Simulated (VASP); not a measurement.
# Sr (Im-3m) in VASP: notebook

Runs on Sr. Level: PBEsol. Tasks: relaxation of cell and atoms, single point.

All numbers are computed with VASP 6.6.1; they aren't measurements. Logs are shortened: lines on timing, memory, paths and dates and some standing lists are left out, and cuts for length are marked.

### 1 The cell of the first run

The structure is cubic, space group Im-3m (No. 229). The conventional cell has a = 4.658 Å, b = 4.658 Å, c = 4.658 Å, α = 90.00°, β = 90.00°, γ = 90.00°. Within 5.3 Å of Sr (site symmetry m-3m) lie 14 Sr at 4.03 to 4.66 Å.

### 2 Relaxation of cell and atoms, PBEsol

File INCAR:

```
SYSTEM = Sr
ALGO = Normal
EDIFF = 1E-6
EDIFFG = -0.01
ENCUT = 600
GGA = PS
IBRION = 2
ISIF = 3
ISMEAR = 0
LASPH = .True.
LCHARG = .False.
LREAL = .False.
LWAVE = .False.
NELM = 60
NSW = 80
PREC = Accurate
SIGMA = 0.1
```

File KPOINTS:

```
k-points
0
Gamma
  12 12 12
  0 0 0
```

File POSCAR:

```
Sr
1.0
   -2.3291776281      2.3291776281      2.3291776281
    2.3291776281     -2.3291776281      2.3291776281
    2.3291776281      2.3291776281     -2.3291776281
Sr
1
Direct
    0.0000000000      0.0000000000      0.0000000000
```

Potentials or basis: VASP PAW PBE potentials, release 64 (Sr_sv).

Run with:

```
$ cat potpaw_PBE.64/Sr_sv/POTCAR > POTCAR
$ mpirun -np 1 vasp_std > vasp.out
```

OUTCAR:

```text
SYSTEM = Sr
   EDIFF = 1E-6
   EDIFFG = -0.01
   ENCUT = 600
   GGA = PS
   IBRION = 2
   ISIF = 3
   ISMEAR = 0
   LASPH = .True.
   LREAL = .False.
   NELM = 60
   NSW = 80
   PREC = Accurate

 ion  position               nearest neighbor table
   1  0.000  0.000  0.000-

  LATTYP: Found a body centered cubic cell.
 ALAT       =     4.6583552562

  Lattice vectors:

 A1 = (  -2.3291776281,   2.3291776281,   2.3291776281)
 A2 = (   2.3291776281,  -2.3291776281,   2.3291776281)
 A3 = (   2.3291776281,   2.3291776281,  -2.3291776281)

Analysis of symmetry for initial positions (statically):
=====================================================================
 Subroutine PRICEL returns:
 Original cell was already a primitive cell.

 Routine SETGRP: Setting up the symmetry group for a
 body centered cubic supercell.

 Subroutine GETGRP returns: Found 48 space group operations
 (whereof 48 operations were pure point group operations)
 out of a pool of 48 trial point group operations.

The static configuration has the point symmetry O_h .

Analysis of symmetry for dynamics (positions and initial velocities):
=====================================================================
 Subroutine PRICEL returns:
 Original cell was already a primitive cell.

 Routine SETGRP: Setting up the symmetry group for a
 body centered cubic supercell.

 Subroutine GETGRP returns: Found 48 space group operations
 (whereof 48 operations were pure point group operations)
 out of a pool of 48 trial point group operations.

The dynamic configuration has the point symmetry O_h .

 Subroutine INISYM returns: Found 48 space group operations
 (whereof 48 operations are pure point group operations),
 and found     1 'primitive' translations

----------------------------------------------------------------------------------------

                                     Primitive cell

  volume of cell :      50.5438

  direct lattice vectors                    reciprocal lattice vectors
    -2.329177628  2.329177628  2.329177628     0.000000000  0.214668042  0.214668042
     2.329177628 -2.329177628  2.329177628     0.214668042  0.000000000  0.214668042
     2.329177628  2.329177628 -2.329177628     0.214668042  0.214668042  0.000000000

  length of vectors
     4.034253992  4.034253992  4.034253992     0.303586456  0.303586456  0.303586456

  position of ions in fractional coordinates (direct lattice)
     0.000000000  0.000000000  0.000000000

  ion indices of the primitive-cell ions
   primitive index   ion index
                 1           1

----------------------------------------------------------------------------------------

 KPOINTS: k-points

Automatic generation of k-mesh.
 Grid dimensions read from file:
 generate k-points for:   12   12   12

 Generating k-lattice:

  Cartesian coordinates                     Fractional coordinates (reciprocal lattice)
     0.000000000  0.017889003  0.017889003     0.083333333  0.000000000  0.000000000
     0.017889003  0.000000000  0.017889003     0.000000000  0.083333333  0.000000000
     0.017889003  0.017889003  0.000000000     0.000000000  0.000000000  0.083333333

  Length of vectors
     0.025298871  0.025298871  0.025298871

  Shift w.r.t. Gamma in fractional coordinates (k-lattice)
     0.000000000  0.000000000  0.000000000

 Subroutine IBZKPT returns following result:
 ===========================================

 Found     72 irreducible k-points:

 Following reciprocal coordinates:
            Coordinates               Weight
  0.000000  0.000000  0.000000      1.000000
  0.083333  0.000000  0.000000     12.000000
  0.166667  0.000000  0.000000     12.000000
  0.250000  0.000000  0.000000     12.000000
  0.333333  0.000000  0.000000     12.000000
  0.416667  0.000000  0.000000     12.000000
[... 16 lines left out ...]
  0.333333  0.083333  0.083333     24.000000
  0.416667  0.083333  0.083333     12.000000
 [... further k-points ...]
   k-points           NKPTS =     72   k-points in BZ     NKDIM =     72   number of bands    NBANDS=      9
   number of dos      NEDOS =    301   number of ions     NIONS =      1
   total plane-waves  NPLWV =  32768
   dimension x,y,z NGX =    32 NGY =   32 NGZ =   32
   dimension x,y,z NGXF=    64 NGYF=   64 NGZF=   64
   ions per type =               1
   NGX,Y,Z   is equivalent  to a cutoff of  13.19, 13.19, 13.19 a.u.
   NGXF,Y,Z  is equivalent  to a cutoff of  26.37, 26.37, 26.37 a.u.
 SYSTEM =  Sr
   PREC   = accura    normal or accurate (medium, high low for compatibility)
   ISTART =      0    job   : 0-new  1-cont  2-samecut
   ICHARG =      2    charge: 1-file 2-atom 10-const
   ISPIN  =      1    spin polarized calculation?
   LNONCOLLINEAR =      F non collinear calculations
   LSORBIT =      F    spin-orbit coupling
   LASPH  =      T    aspherical Exc in radial PAW
   ENCUT  =  600.0 eV  44.10 Ry    6.64 a.u.   8.06  8.06  8.06*2*pi/ulx,y,z
   NELM   =     60;   NELMIN=  2; NELMDL= -5     # of ELM steps
   EDIFF  = 0.1E-05   stopping-criterion for ELM
   LREAL  =      F    real-space projection
   EDIFFG = -.1E-01   stopping-criterion for IOM
   NSW    =     80    number of steps for IOM
   IBRION =      2    ionic relax: 0-MD 1-quasi-New 2-CG
   NFREE  =      1    steps in history (QN), initial steepest desc. (CG)
   ISIF   =      3    stress and relaxation
   ISYM   =      2    0-nonsym 1-usesym 2-fastsym
   POTIM  = 0.5000    time-step for ionic-motion
   TEBEG  =    0.0;   TEEND  =   0.0 temperature during run
   PSTRESS=    0.0 pullay stress
   NELECT =      10.0000    total number of electrons
   NUPDOWN=      -1.0000    fix difference up-down
   EMIN   =  10.00;   EMAX   =-10.00  energy-range for DOS
   EFERMI =   0.00;   METHOD = LEGACY
   ISMEAR =     0;   SIGMA  =   0.10  broadening in eV -4-tet -1-fermi 0-gaus
   EFERMI_NEDOS =   21; number of points for ismear=-14 and -15
   IALGO  =     38    algorithm
   IMIX   =      4    mixing-type and parameters
     AMIX     =   0.40;   BMIX     =  1.00
     AMIX_MAG =   1.60;   BMIX_MAG =  1.00
  volume/ion in A,a.u.               =      50.54       341.09
  Fermi-wavevector in a.u.,A,eV,Ry     =   0.953935  1.802676 12.381199  0.909992
  Thomas-Fermi vector in A             =   2.082636
   LORBIT       =      0    0 simple, 1 ext, 2 COOP (PROOUT), +10 PAW based schemes
   GGA     = PS    functional components
   LHFCALC =     F    Hartree Fock is set to
   AEXX    =    0.0000 exact exchange contribution
   IVDW    =     0    specifies the selected vdW correction
   LEPSILON=     F    determine dielectric tensor
   LRPA    =     F    only Hartree local field effects (RPA)
 conjugate gradient relaxation of ions
 non-spin polarized calculation
 Gauss-broadening in eV      SIGMA  =   0.10
  energy-cutoff  :      600.00
  volume of cell :       50.54
 maximum number of plane-waves:      1721
   NGX = 17   NGY = 17   NGZ = 17

--------------------------------------- Ionic step        1  -------------------------------------------

 number of electron      10.0000000 magnetization

 Free energy of the ion-electron system (eV)
  ---------------------------------------------------
  ext. energy  EPLUGINS =         0.00000000
  ---------------------------------------------------
  free energy    TOTEN  =        -1.83938145 eV

  energy without entropy =       -1.83411003  energy(sigma->0) =       -1.83674574

------------------------ aborting loop because EDIFF is reached ----------------------------------------

  FORCE on cell =-STRESS in cart. coord.  units (eV):
  Direction    XX          YY          ZZ          XY          YZ          ZX
  --------------------------------------------------------------------------------------
  -------------------------------------------------------------------------------------
  Total        0.0336546      0.0336546      0.0336546     -0.0000000     -0.0000000      0.0000000
  in kB        1.0668097      1.0668097      1.0668097     -0.0000000     -0.0000000      0.0000000
  external PRESSURE =       1.0668097 kB  Pullay stress =       0.0000000 kB
[... 55 lines left out ...]
  energy  without entropy=       -1.8341842925  energy(sigma->0) =       -1.83684273

--------------------------------------- Ionic step        3  -------------------------------------------

 number of electron      10.0000000 magnetization

 Free energy of the ion-electron system (eV)
  ---------------------------------------------------
  ext. energy  EPLUGINS =         0.00000000
  ---------------------------------------------------
  free energy    TOTEN  =        -1.83952910 eV

  energy without entropy =       -1.83417579  energy(sigma->0) =       -1.83685245

 E-fermi :   1.7516     XC(G=0):  -7.6682

 val. band max:        1.7171242508   @ k =   0.3333   0.2500   0.0833
 cond. band min:       1.7587699257   @ k =  -0.4167  -0.4167   0.2500
 fundamental gap:      0.0416456750
 Fermi energy:         1.7515908663

 k-point     1 :       0.0000    0.0000    0.0000
  band No.  band energies     occupation
      1     -34.6273      2.00000
      2     -16.5107      2.00000
      3     -16.5107      2.00000
      4     -16.5107      2.00000
      5      -2.0107      2.00000
      6       4.2067      0.00000
      7       4.2067      0.00000
      8       4.2067      0.00000
      9       5.6408      0.00000
[... 265 lines left out ...]
 k-point    24 :       0.4167    0.0833    0.0833
  band No.  band energies     occupation
      1     -34.6049      2.00000
      2     -16.7549      2.00000
      3     -16.6077      2.00000
      4     -16.5283      2.00000
      5       0.9558      2.00000
      6       2.0737      0.00001
      7       2.7610      0.00000
      8       5.5882      0.00000
      9       6.2086      0.00000

 [... further k-points ...]
[... 5 lines left out ...]
  --------------------------------------------------------------------------------------
  -------------------------------------------------------------------------------------
  Total       -0.0025851     -0.0025851     -0.0025851      0.0000000      0.0000000     -0.0000000
  in kB       -0.0812394     -0.0812394     -0.0812394      0.0000000      0.0000000     -0.0000000
  external PRESSURE =      -0.0812394 kB  Pullay stress =       0.0000000 kB
[... 16 lines left out ...]
  FREE ENERGIE OF THE ION-ELECTRON SYSTEM (eV)
  ---------------------------------------------------
  free  energy   TOTEN  =        -1.8395290976 eV

  energy  without entropy=       -1.8341757926  energy(sigma->0) =       -1.83685245

 reached required accuracy - stopping structural energy minimisation
```

It took 40 s on 1 thread of Intel Xeon Platinum 8488C (Sapphire Rapids), shared host; peak memory 0.21 GiB.

What came out:

- Free energy: -1.8395 eV
- Relaxed volume: 50.98 Å³/atom
- Relaxed cell: a = 4.046 Å, b = 4.046 Å, c = 4.046 Å, α = 109.47°, β = 109.47°, γ = 109.47°
- Space group after relaxing (to 0.05 Å): Im-3m (No. 229)
- Energy gained by relaxing: 0.1 meV/atom
- Ionic steps: 3
- Pressure after relaxing: 0.0 GPa
- Band gap on the k mesh: zero (band 5 reaches 2.12 eV, above the bottom of band 6 at 1.52 eV)

The path:
| step | energy change (eV) | largest force (eV/Å) | pressure (GPa) | volume (Å³) |
| --- | --- | --- | --- | --- |
| 1 | 0.0000 | 0.0000 | 0.11 | 50.54 |
| 2 | -0.0001 | 0.0000 | 0.05 | 50.79 |
| 3 | -0.0001 | 0.0000 | -0.01 | 50.98 |

Final structure:
```yaml
crystal:
  lattice:
    - [-2.33590, 2.33590, 2.33590]
    - [2.33590, -2.33590, 2.33590]
    - [2.33590, 2.33590, -2.33590]
  atoms:
    - { symbol: Sr, position: [0.00000, 0.00000, 0.00000] }
```

Caveat: the PAW data sets were made with another functional, which shifts forces and pressure a little.

### 3 Single point, PBEsol

File INCAR:

```
  PREC = Accurate
  ENCUT = 520
  EDIFF = 1E-6
  ISMEAR = 0
  SIGMA = 0.1
  LREAL = False
  LASPH = True
  NELM = 100
  ALGO = Normal
  ISIF = 2
  LWAVE = False
  LCHARG = True
  GGA = PS
  LELF = True
  LVHAR = True
  NBANDS = 11
```

File KPOINTS:

```
regular mesh
0
Gamma
  12 12 12
```

POSCAR is that of step 2.

Potentials or basis: VASP PAW PBE potentials, release 64 (Sr_sv).

Run with:

```
$ cat potpaw_PBE.64/Sr_sv/POTCAR > POTCAR
$ mpirun -np 1 vasp_std > vasp.out
```

Run time: 54 s. Hardware: 1 thread of AMD EPYC 7R43 (Zen 3), shared host; peak memory 0.15 GiB.

It converged, with:

```yaml
Free_energy: -1.8395 eV
Pressure: 0.1 GPa
Band_gap_on_the_k_mesh: zero (band 5 reaches 2.16 eV, above the bottom of band 6 at 1.54 eV)
```

Levels at points of the mesh, in eV from the Fermi level:
```tsv
k point	band 2	band 3	band 4	band 5	band 6	band 7	band 8	band 9
(0.00, 0.00, 0.00)	-18.24	-18.24	-18.24	-3.77	2.47	2.47	2.47	3.91
(0.50, 0.00, 0.00)	-18.51	-18.33	-18.24	-1.06	0.37	1.21	3.75	4.47
(0.50, 0.50, 0.50)	-18.43	-18.43	-18.43	-0.24	-0.24	3.97	3.97	3.97
```

Caveat: the PAW data sets were made with another functional, which shifts forces and pressure a little.
